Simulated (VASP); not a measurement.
Wanted: the native input for a VASP 6.6.1 run.

```yaml
Task: electric field gradients
Functional: PBE
Potentials_or_basis: VASP PAW PBE potentials, release 64 (Sr_sv, Cd, Si, S)
Cutoff: 400 eV
k_mesh: 3 × 5 × 5
Occupations: fermi-dirac, width 0.02 eV
Spin: no spin polarisation
Dipole_correction: no
Further_INCAR_settings: ALGO = Normal; EDIFF = 1e-08; NBANDS = 63
```

The structure of SrCdSiS4 lies in POSCAR:

```
SrCdSiS4
1.0
   10.2821000000      0.0000000000      0.0000000000
    0.0000000000      5.0775500000      3.1849500000
    0.0000000000     -5.0775500000      3.1849500000
Sr Cd Si S
2 2 2 8
Direct
    0.0000000000      0.0018057550      0.0018057550
    0.5000000000      0.0018057550      0.0018057550
    0.7500000000      0.2740236527      0.6088187190
    0.2500000000      0.6088187190      0.2740236527
    0.7500000000      0.7065911703      0.2712236976
    0.2500000000      0.2712236976      0.7065911703
    0.4180532017      0.4642874547      0.9132238232
    0.5819467983      0.9132238232      0.4642874547
    0.0819467983      0.4642874547      0.9132238232
    0.9180532017      0.9132238232      0.4642874547
    0.7500000000      0.7130085423      0.9136826943
    0.2500000000      0.9136826943      0.7130085423
    0.7500000000      0.3255530290      0.1928044289
    0.2500000000      0.1928044289      0.3255530290
```

These files were run (other wordings do the same):

INCAR

```
PREC = Accurate
ENCUT = 400
EDIFF = 1E-8
ISMEAR = -1
SIGMA = 0.02
LREAL = F
LASPH = T
NELM = 120
ALGO = Normal
ISIF = 2
LWAVE = F
LCHARG = F
GGA = PE
LEFG = T
NBANDS = 63
GGA_COMPAT = F
```

KPOINTS

```
Automatic mesh
0
Gamma
  3 5 5
```

Potentials or basis: VASP PAW PBE potentials, release 64 (Sr_sv, Cd, Si, S).

Run with:

```sh
$ cat potpaw_PBE.64/Sr_sv/POTCAR potpaw_PBE.64/Cd/POTCAR potpaw_PBE.64/Si/POTCAR potpaw_PBE.64/S/POTCAR > POTCAR
$ mpirun -np 1 vasp_std > vasp.out
```

It gave:

The pressure is 1.4 GPa and the largest force is 0.050 eV/Å. The band gap on the k mesh is 2.90 eV (least direct gap 3.10 eV). The largest electric field gradient by atom is Sr -36.6; Cd -113.6; Si -9.3; S +90.0, +94.1, +96.5 (each value once) V/Å².

Caveat: without QUAD_EFG the Cq values of the log hold for a quadrupole moment of 1 mb, not for the nuclei.

Run time: 5.9 min on 1 thread of Intel(R) Xeon(R) Platinum 8259CL CPU @ 2.50GHz (Skylake/Cascade Lake), with other jobs on the host, peak memory 0.46 GiB.
